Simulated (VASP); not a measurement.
# BN (P3m1) in VASP: notebook

BN is run at these levels: PBE; tasks: relaxation of cell and atoms.

All numbers are computed with VASP 6.6.1; they aren't measurements. Logs are shortened: lines on timing, memory, paths and dates and some standing lists are left out, and cuts for length are marked.

**1. The cell of the first run**

It takes space group P3m1 (No. 156, trigonal). The conventional cell has a = 2.555 Å, b = 2.555 Å, c = 16.898 Å, α = 90.00°, β = 90.00°, γ = 120.00°. Within 2.1 Å of B (site symmetry 3m) lie 4 N at 1.57 to 1.58 Å. B (site symmetry 3m) has 4 N at 1.57 to 1.58 Å within 2.1 Å. B (site symmetry 3m) has 4 N at 1.57 to 1.58 Å within 2.1 Å. Within 2.1 Å of B (site symmetry 3m) lie 4 N at 1.57 to 1.58 Å. B (site symmetry 3m) has 4 N at 1.57 to 1.58 Å within 2.1 Å. B (site symmetry 3m) has 4 N at 1.57 to 1.58 Å within 2.1 Å. Within 2.1 Å of B (site symmetry 3m) lie 4 N at 1.57 to 1.58 Å. B (site symmetry 3m) has 4 N at 1.57 to 1.58 Å within 2.1 Å.

**2. Relaxation of cell and atoms, PBE**

File INCAR:

```
PREC = Accurate ; ENCUT = 600
EDIFF = 1E-6 ; ISMEAR = 0
SIGMA = 0.02 ; LREAL = Auto
LASPH = T ; NELM = 100
ALGO = Normal ; ISIF = 3
LWAVE = F ; LCHARG = F
GGA = PE ; IBRION = 2
NSW = 65 ; EDIFFG = -0.01
```

File KPOINTS:

```
regular mesh
0
Gamma
  12 12 2
```

File POSCAR:

```
BN
1.0
    2.5545319511      0.0000000000      0.0000000000
   -1.2772659756      2.2122895644      0.0000000000
    0.0000000000      0.0000000000     16.8982211129
B N
8 8
Direct
    0.0000000000      0.0000000000      0.0000000000
    0.3333333333      0.6666666667      0.1250000000
    0.0000000000      0.0000000000      0.2500000000
    0.6666666667      0.3333333333      0.3750000000
    0.0000000000      0.0000000000      0.5000000000
    0.6666666667      0.3333333333      0.6250000000
    0.0000000000      0.0000000000      0.7500000000
    0.6666666667      0.3333333333      0.8750000000
    0.0000000000      0.0000000000      0.0937500000
    0.3333333333      0.6666666667      0.2187500000
    0.0000000000      0.0000000000      0.3437500000
    0.6666666667      0.3333333333      0.4687500000
    0.0000000000      0.0000000000      0.5937500000
    0.6666666667      0.3333333333      0.7187500000
    0.0000000000      0.0000000000      0.8437500000
    0.6666666667      0.3333333333      0.9687500000
```

Potentials or basis: VASP PAW PBE potentials, release 64 (B, N).

Run with:

```bash
$ cat potpaw_PBE.64/B/POTCAR potpaw_PBE.64/N/POTCAR > POTCAR
$ mpirun -np 1 vasp_std > vasp.out
```

OUTCAR:

```text
PREC = Accurate
   ENCUT = 600
   EDIFF = 1E-6
   ISMEAR = 0
   LREAL = Auto
   LASPH = T
   NELM = 100
   ISIF = 3
   GGA = PE
   IBRION = 2
   NSW = 65
   EDIFFG = -0.01

 ion  position               nearest neighbor table
   1  0.000  0.000  0.000-  16 1.57  16 1.57  16 1.57   9 1.58
   2  0.333  0.667  0.125-   9 1.57   9 1.57   9 1.57  10 1.58
   3  0.000  0.000  0.250-  10 1.57  10 1.57  10 1.57  11 1.58
   4  0.667  0.333  0.375-  11 1.57  11 1.57  11 1.57  12 1.58
   5  0.000  0.000  0.500-  12 1.57  12 1.57  12 1.57  13 1.58
   6  0.667  0.333  0.625-  13 1.57  13 1.57  13 1.57  14 1.58
[... 8 lines left out ...]
  15  0.000  0.000  0.844-   8 1.57   8 1.57   8 1.57   7 1.58
  16  0.667  0.333  0.969-   1 1.57   1 1.57   1 1.57   8 1.58

  LATTYP: Found a hexagonal cell.
 ALAT       =     2.5545319511
 C/A-ratio  =     6.6149969687

  Lattice vectors:

 A1 = (   2.5545319511,   0.0000000000,   0.0000000000)
 A2 = (  -1.2772659756,   2.2122895644,   0.0000000000)
 A3 = (   0.0000000000,   0.0000000000,  16.8982211129)

Analysis of symmetry for initial positions (statically):
=====================================================================
 Subroutine PRICEL returns:
 Original cell was already a primitive cell.

 Routine SETGRP: Setting up the symmetry group for a
 hexagonal supercell.

 Subroutine GETGRP returns: Found  6 space group operations
 (whereof  6 operations were pure point group operations)
 out of a pool of 24 trial point group operations.

The static configuration has the point symmetry C_3v.

Analysis of symmetry for dynamics (positions and initial velocities):
=====================================================================
 Subroutine PRICEL returns:
 Original cell was already a primitive cell.

 Routine SETGRP: Setting up the symmetry group for a
 hexagonal supercell.

 Subroutine GETGRP returns: Found  6 space group operations
 (whereof  6 operations were pure point group operations)
 out of a pool of 24 trial point group operations.

The dynamic configuration has the point symmetry C_3v.

 Subroutine INISYM returns: Found  6 space group operations
 (whereof  6 operations are pure point group operations),
 and found     1 'primitive' translations

----------------------------------------------------------------------------------------

                                     Primitive cell

  volume of cell :      95.4980

  direct lattice vectors                    reciprocal lattice vectors
     2.554531951  0.000000000  0.000000000     0.391461144  0.226010197  0.000000000
    -1.277265976  2.212289564  0.000000000     0.000000000  0.452020394  0.000000000
     0.000000000  0.000000000 16.898221113     0.000000000  0.000000000  0.059177827

  length of vectors
     2.554531951  2.554531951 16.898221113     0.452020394  0.452020394  0.059177827

  position of ions in fractional coordinates (direct lattice)
     0.000000000  0.000000000  0.000000000
     0.333333333  0.666666667  0.125000000
     0.000000000  0.000000000  0.250000000
     0.666666667  0.333333333  0.375000000
     0.000000000  0.000000000  0.500000000
     0.666666667  0.333333333  0.625000000
[... 8 lines left out ...]
     0.000000000  0.000000000  0.843750000
     0.666666667  0.333333333  0.968750000

  ion indices of the primitive-cell ions
   primitive index   ion index
                 1           1
                 2           2
                 3           3
                 4           4
                 5           5
                 6           6
[... 8 lines left out ...]
                15          15
                16          16

----------------------------------------------------------------------------------------

 KPOINTS: regular mesh

Automatic generation of k-mesh.
 Grid dimensions read from file:
 generate k-points for:   12   12    2

 Generating k-lattice:

  Cartesian coordinates                     Fractional coordinates (reciprocal lattice)
     0.032621762  0.018834183  0.000000000     0.083333333 -0.000000000  0.000000000
     0.000000000  0.037668366  0.000000000     0.000000000  0.083333333  0.000000000
     0.000000000  0.000000000  0.029588913     0.000000000  0.000000000  0.500000000

  Length of vectors
     0.037668366  0.037668366  0.029588913

  Shift w.r.t. Gamma in fractional coordinates (k-lattice)
     0.000000000  0.000000000  0.000000000

 Subroutine IBZKPT returns following result:
 ===========================================

 Found     38 irreducible k-points:

 Following reciprocal coordinates:
            Coordinates               Weight
  0.000000  0.000000  0.000000      1.000000
  0.083333 -0.000000  0.000000      6.000000
  0.166667  0.000000  0.000000      6.000000
  0.250000  0.000000  0.000000      6.000000
  0.333333  0.000000  0.000000      6.000000
  0.416667 -0.000000  0.000000      6.000000
[... 16 lines left out ...]
  0.250000  0.000000  0.500000      6.000000
  0.333333  0.000000  0.500000      6.000000
 [... further k-points ...]
   k-points           NKPTS =     38   k-points in BZ     NKDIM =     38   number of bands    NBANDS=     41
   number of dos      NEDOS =    301   number of ions     NIONS =     16
   total plane-waves  NPLWV =  56000
   dimension x,y,z NGX =    20 NGY =   20 NGZ =  140
   dimension x,y,z NGXF=    40 NGYF=   40 NGZF=  280
   ions per type =               8   8
   NGX,Y,Z   is equivalent  to a cutoff of  13.02, 13.02, 13.77 a.u.
   NGXF,Y,Z  is equivalent  to a cutoff of  26.03, 26.03, 27.55 a.u.
 SYSTEM =  unknown system
   PREC   = accura    normal or accurate (medium, high low for compatibility)
   ISTART =      0    job   : 0-new  1-cont  2-samecut
   ICHARG =      2    charge: 1-file 2-atom 10-const
   ISPIN  =      1    spin polarized calculation?
   LNONCOLLINEAR =      F non collinear calculations
   LSORBIT =      F    spin-orbit coupling
   LASPH  =      T    aspherical Exc in radial PAW
   ENCUT  =  600.0 eV  44.10 Ry    6.64 a.u.   5.10  5.10 33.75*2*pi/ulx,y,z
   NELM   =    100;   NELMIN=  2; NELMDL= -5     # of ELM steps
   EDIFF  = 0.1E-05   stopping-criterion for ELM
   LREAL  =      T    real-space projection
   EDIFFG = -.1E-01   stopping-criterion for IOM
   NSW    =     65    number of steps for IOM
   IBRION =      2    ionic relax: 0-MD 1-quasi-New 2-CG
   NFREE  =      1    steps in history (QN), initial steepest desc. (CG)
   ISIF   =      3    stress and relaxation
   ISYM   =      2    0-nonsym 1-usesym 2-fastsym
   POTIM  = 0.5000    time-step for ionic-motion
   TEBEG  =    0.0;   TEEND  =   0.0 temperature during run
   PSTRESS=    0.0 pullay stress
   NELECT =      64.0000    total number of electrons
   NUPDOWN=      -1.0000    fix difference up-down
   EMIN   =  10.00;   EMAX   =-10.00  energy-range for DOS
   EFERMI =   0.00;   METHOD = LEGACY
   ISMEAR =     0;   SIGMA  =   0.02  broadening in eV -4-tet -1-fermi 0-gaus
   EFERMI_NEDOS =   21; number of points for ismear=-14 and -15
   IALGO  =     38    algorithm
   IMIX   =      4    mixing-type and parameters
     AMIX     =   0.40;   BMIX     =  1.00
     AMIX_MAG =   1.60;   BMIX_MAG =  1.00
  volume/ion in A,a.u.               =       5.97        40.28
  Fermi-wavevector in a.u.,A,eV,Ry     =   1.432639  2.707295 27.925333  2.052454
  Thomas-Fermi vector in A             =   2.552244
   LORBIT       =      0    0 simple, 1 ext, 2 COOP (PROOUT), +10 PAW based schemes
   GGA     = PE    functional components
   LHFCALC =     F    Hartree Fock is set to
   AEXX    =    0.0000 exact exchange contribution
   IVDW    =     0    specifies the selected vdW correction
   LEPSILON=     F    determine dielectric tensor
   LRPA    =     F    only Hartree local field effects (RPA)
 conjugate gradient relaxation of ions
 non-spin polarized calculation
 Gauss-broadening in eV      SIGMA  =   0.02
  energy-cutoff  :      600.00
  volume of cell :       95.50
 maximum number of plane-waves:      3213
   NGX = 11   NGY = 11   NGZ = 67

--------------------------------------- Ionic step        1  -------------------------------------------

 number of electron      63.9999998 magnetization

 Free energy of the ion-electron system (eV)
  ---------------------------------------------------
  ext. energy  EPLUGINS =         0.00000000
  ---------------------------------------------------
  free energy    TOTEN  =      -139.43754644 eV

  energy without entropy =     -139.43754644  energy(sigma->0) =     -139.43754644

------------------------ aborting loop because EDIFF is reached ----------------------------------------

  FORCE on cell =-STRESS in cart. coord.  units (eV):
  Direction    XX          YY          ZZ          XY          YZ          ZX
  --------------------------------------------------------------------------------------
  -------------------------------------------------------------------------------------
  Total        0.3814438      0.3814438     -1.3118694     -0.0000000      0.0000000     -0.0000000
  in kB        6.3995120      6.3995120    -22.0093327     -0.0000000      0.0000000     -0.0000000
  external PRESSURE =      -3.0701029 kB  Pullay stress =       0.0000000 kB
[... 131 lines left out ...]
  FREE ENERGIE OF THE ION-ELECTRON SYSTEM (eV)
  ---------------------------------------------------
  free  energy   TOTEN  =      -139.4418169599 eV

  energy  without entropy=     -139.4418169599  energy(sigma->0) =     -139.44181696

[... ionic steps 4 to 8 ...]

--------------------------------------- Ionic step        9  -------------------------------------------

 number of electron      63.9999998 magnetization

------------------------ aborting loop because EDIFF is reached ----------------------------------------
[... 95 lines left out ...]
--------------------------------------- Ionic step       11  -------------------------------------------

 number of electron      63.9999998 magnetization

 Free energy of the ion-electron system (eV)
  ---------------------------------------------------
  ext. energy  EPLUGINS =         0.00000000
  ---------------------------------------------------
  free energy    TOTEN  =      -139.44299543 eV

  energy without entropy =     -139.44299543  energy(sigma->0) =     -139.44299543

 E-fermi :   7.4976     XC(G=0): -12.7683

 val. band max:        7.4042319446   @ k =   0.0000   0.0000   0.0000
 cond. band min:      13.0300538587   @ k =   0.5000   0.0000   0.0000
 fundamental gap:      5.6258219141
 Fermi energy:         7.4975700228

 k-point     1 :       0.0000    0.0000    0.0000
  band No.  band energies     occupation
      1     -12.8547      2.00000
      2     -12.4824      2.00000
      3     -12.4804      2.00000
      4     -11.4206      2.00000
      5     -11.3849      2.00000
      6      -9.8118      2.00000
[... 1045 lines left out ...]
     40      16.7603      0.00000
     41      17.5980      0.00000

 [... further k-points ...]

------------------------ aborting loop because EDIFF is reached ----------------------------------------

  FORCE on cell =-STRESS in cart. coord.  units (eV):
  Direction    XX          YY          ZZ          XY          YZ          ZX
  --------------------------------------------------------------------------------------
  -------------------------------------------------------------------------------------
  Total        0.0115328      0.0115328     -0.0107728     -0.0000000      0.0000000     -0.0000000
  in kB        0.1936651      0.1936651     -0.1809032     -0.0000000      0.0000000     -0.0000000
  external PRESSURE =       0.0688090 kB  Pullay stress =       0.0000000 kB
[... 31 lines left out ...]
  FREE ENERGIE OF THE ION-ELECTRON SYSTEM (eV)
  ---------------------------------------------------
  free  energy   TOTEN  =      -139.4429954327 eV

  energy  without entropy=     -139.4429954327  energy(sigma->0) =     -139.44299543

 reached required accuracy - stopping structural energy minimisation
```

It took 44 min on 1 thread of Intel Xeon 8259CL, shared host; peak memory 0.3 GiB.

What came out:

* Free energy: -139.4430 eV
* Relaxed volume: 5.96 Å³/atom
* Relaxed cell: a = 2.556 Å, b = 2.556 Å, c = 16.857 Å, α = 90.00°, β = 90.00°, γ = 120.00°
* Space group after relaxing (to 0.1 Å): P3m1 (No. 156)
* Energy gained by relaxing: 0.3 meV/atom
* Ionic steps: 11
* Pressure after relaxing: 0.0 GPa
* Largest force after relaxing: 0.007 eV/Å
* Band gap on the k mesh: 5.63 eV (least direct gap 7.68 eV)

Forces in eV/Å, atoms in the order of the input:
```
B    0.000  0.000  0.001
B    0.000  0.000  0.000
B    0.000  0.000 -0.003
B    0.000  0.000 -0.002
B    0.000  0.000 -0.006
B    0.000  0.000 -0.002
B    0.000  0.000 -0.002
B    0.000  0.000  0.001
N    0.000  0.000  0.001
N    0.000  0.000  0.000
N    0.000  0.000  0.001
N    0.000  0.000  0.001
N    0.000  0.000  0.005
N    0.000  0.000 -0.003
N    0.000  0.000  0.007
N    0.000  0.000  0.002
```

The path:
```csv
step,energy change (eV),largest force (eV/Å),pressure (GPa),volume (Å³)
1,0.0000,0.1872,-0.31,95.50
2,-0.0019,0.2098,0.30,95.34
3,-0.0043,0.0765,0.03,95.41
4,-0.0046,0.0773,0.02,95.41
5,-0.0047,0.0607,0.03,95.41
6,-0.0051,0.0431,-0.03,95.42
7,-0.0052,0.0442,-0.07,95.43
8,-0.0054,0.0387,0.00,95.41
9,-0.0054,0.0181,-0.02,95.42
10,-0.0054,0.0206,0.03,95.40
11,-0.0054,0.0071,0.01,95.41
```

Final structure:
```cif
data_structure
_symmetry_space_group_name_H-M 'P 1'
_symmetry_Int_Tables_number 1
_cell_length_a 2.5565
_cell_length_b 2.5565
_cell_length_c 16.8572
_cell_angle_alpha 90.000
_cell_angle_beta 90.000
_cell_angle_gamma 120.000
_cell_volume 95.41
loop_
_atom_site_label
_atom_site_type_symbol
_atom_site_fract_x
_atom_site_fract_y
_atom_site_fract_z
_atom_site_occupancy
B1 B 0.00000 0.00000 0.00052 1
B2 B 0.33333 0.66667 0.12491 1
B3 B 0.00000 0.00000 0.25000 1
B4 B 0.66667 0.33333 0.37439 1
B5 B 0.00000 0.00000 0.49972 1
B6 B 0.66667 0.33333 0.62499 1
B7 B 0.00000 0.00000 0.75026 1
B8 B 0.66667 0.33333 0.87551 1
N1 N 0.00000 0.00000 0.09365 1
N2 N 0.33333 0.66667 0.21885 1
N3 N 0.00000 0.00000 0.34312 1
N4 N 0.66667 0.33333 0.46829 1
N5 N 0.00000 0.00000 0.59354 1
N6 N 0.66667 0.33333 0.71882 1
N7 N 0.00000 0.00000 0.84407 1
N8 N 0.66667 0.33333 0.96936 1
```

**3. Relaxation of cell and atoms, PBE**

File INCAR:

```
SYSTEM = BN
PREC = Accurate
ENCUT = 600
EDIFF = 1E-6
ISMEAR = 0
SIGMA = 0.02
LREAL = .False.
LASPH = .True.
NELM = 100
ALGO = Normal
ISIF = 3
LWAVE = .False.
LCHARG = .False.
GGA = PE
IBRION = 2
NSW = 65
EDIFFG = -0.01
```

File KPOINTS:

```
regular mesh
0
Gamma
  12 12 2
  0 0 0
```

File POSCAR:

```
BN
1.0
    2.5545319511      0.0000000000      0.0000000000
   -1.2772659756      2.2122895644      0.0000000000
    0.0000000000      0.0000000000     14.7859434738
B N
7 7
Direct
    0.0000000000      0.0000000000      0.0000000000
    0.3333333333      0.6666666667      0.1428571429
    0.6666666667      0.3333333333      0.2857142857
    0.0000000000      0.0000000000      0.4285714286
    0.3333333333      0.6666666667      0.5714285714
    0.6666666667      0.3333333333      0.7142857143
    0.3333333333      0.6666666667      0.8571428571
    0.0000000000      0.0000000000      0.1071428571
    0.3333333333      0.6666666667      0.2500000000
    0.6666666667      0.3333333333      0.3928571429
    0.0000000000      0.0000000000      0.5357142857
    0.3333333333      0.6666666667      0.6785714286
    0.6666666667      0.3333333333      0.8214285714
    0.3333333333      0.6666666667      0.9642857143
```

Potentials or basis: VASP PAW PBE potentials, release 64 (B, N).

Run with:

```bash
$ cat potpaw_PBE.64/B/POTCAR potpaw_PBE.64/N/POTCAR > POTCAR
$ mpirun -np 1 vasp_std > vasp.out
```

Run time: 17 min. Hardware: 1 thread of Intel Xeon 8259CL, shared host; peak memory 0.27 GiB.

Results (log left out):

- Free energy: -122.1257 eV
- Relaxed volume: 5.96 Å³/atom
- Relaxed cell: a = 2.560 Å, b = 2.560 Å, c = 14.687 Å, α = 90.00°, β = 90.00°, γ = 120.00°
- Space group after relaxing (to 0.1 Å): P3m1 (No. 156)
- Energy gained by relaxing: 1.2 meV/atom
- Ionic steps: 11
- Pressure after relaxing: 0.0 GPa
- Largest force after relaxing: 0.008 eV/Å
- Band gap on the k mesh: 4.83 eV (least direct gap 6.90 eV)

Forces in eV/Å, atoms in the order of the input:
```
B    0.000  0.000  0.002
B    0.000  0.000  0.000
B    0.000  0.000  0.003
B    0.000  0.000  0.000
B    0.000  0.000  0.001
B    0.000  0.000 -0.006
B    0.000  0.000 -0.008
N    0.000  0.000  0.003
N    0.000  0.000 -0.005
N    0.000  0.000 -0.001
N    0.000  0.000  0.002
N    0.000  0.000  0.003
N    0.000  0.000  0.003
N    0.000  0.000  0.005
```

Step by step:
```tsv
step	energy change (eV)	largest force (eV/Å)	pressure (GPa)	volume (Å³)
1	0.0000	0.1943	-0.76	83.56
2	-0.0086	0.2718	0.78	83.21
3	-0.0152	0.0789	0.12	83.35
4	-0.0155	0.0836	-0.07	83.40
5	-0.0156	0.0485	-0.01	83.38
6	-0.0159	0.0330	-0.09	83.40
7	-0.0160	0.0435	-0.14	83.41
8	-0.0161	0.0333	0.09	83.36
9	-0.0161	0.0189	0.00	83.38
10	-0.0161	0.0164	0.03	83.37
11	-0.0161	0.0083	0.02	83.38
```

Final structure:
```cif
data_structure
_symmetry_space_group_name_H-M 'P 1'
_symmetry_Int_Tables_number 1
_cell_length_a 2.5603
_cell_length_b 2.5603
_cell_length_c 14.6866
_cell_angle_alpha 90.000
_cell_angle_beta 90.000
_cell_angle_gamma 120.000
_cell_volume 83.38
loop_
_atom_site_label
_atom_site_type_symbol
_atom_site_fract_x
_atom_site_fract_y
_atom_site_fract_z
_atom_site_occupancy
B1 B 0.00000 0.00000 0.00000 1
B2 B 0.33333 0.66667 0.14352 1
B3 B 0.66667 0.33333 0.28598 1
B4 B 0.00000 0.00000 0.42850 1
B5 B 0.33333 0.66667 0.57100 1
B6 B 0.66667 0.33333 0.71379 1
B7 B 0.33333 0.66667 0.85730 1
N1 N 0.00000 0.00000 0.10773 1
N2 N 0.33333 0.66667 0.25037 1
N3 N 0.66667 0.33333 0.39289 1
N4 N 0.00000 0.00000 0.53541 1
N5 N 0.33333 0.66667 0.67789 1
N6 N 0.66667 0.33333 0.82152 1
N7 N 0.33333 0.66667 0.96409 1
```

Levels at points of the mesh, in eV from the valence-band top:
```
           k point  band 26  band 27  band 28  band 29  band 30  band 31
(0.00, 0.00, 0.00)    -0.08     0.00     0.00     8.63     8.63     8.74
(0.50, 0.00, 0.00)    -2.45    -2.19    -2.17     4.83     5.88     6.09
(0.00, 0.00, 0.50)    -0.16    -0.11    -0.11     8.75     8.75     8.88
(0.50, 0.00, 0.50)    -2.69    -2.27    -1.98     4.93     5.78     5.99
```
